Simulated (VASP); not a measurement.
Si3IrRu, 5 atoms in the cell. It takes space group P6mm (No. 183, hexagonal). Conventional cell: a = 4.595 Å, b = 4.595 Å, c = 5.015 Å, α = 90.00°, β = 90.00°, γ = 120.00°. Within 3.0 Å of Si (site symmetry 2mm) lie 4 Si at 2.30 Å and 2 Ru at 2.63 Å and 2 Ir at 2.66 Å. Ru (site symmetry 6mm) has 2 Ir at 2.39 to 2.63 Å and 6 Si at 2.63 Å within 3.2 Å. Ir (site symmetry 6mm) has 2 Ru at 2.39 to 2.63 Å and 6 Si at 2.66 Å within 3.2 Å. The cell was generated, and may not be a known phase.

```yaml
Program: VASP 6.6.1
Task: single point
Functional: PBE
Potentials_or_basis: VASP PAW PBE potentials, release 64 (Si, Ru_pv, Ir)
Cutoff: 500 eV
k_mesh: 5 × 5 × 4
Occupations: gaussian, width 0.2 eV
Spin: no spin polarisation
Dipole_correction: no
Further_INCAR_settings: ALGO = Normal; EDIFF = 1e-06; NBANDS = 26
```

Potentials or basis: VASP PAW PBE potentials, release 64 (Si, Ru_pv, Ir).

Run with:

```console
$ cat potpaw_PBE.64/Si/POTCAR potpaw_PBE.64/Ru_pv/POTCAR potpaw_PBE.64/Ir/POTCAR > POTCAR
$ mpirun -np 1 vasp_std > vasp.out
```

Hardware: 1 thread of Intel(R) Xeon(R) Processor (Emerald Rapids), on a shared host.

Estimate the wall time of this run.

It took 36 s on 1 thread of Intel(R) Xeon(R) Processor (Emerald Rapids) (shared host), peak memory 0.23 GiB. Counts: scf iterations 15, k points 15.
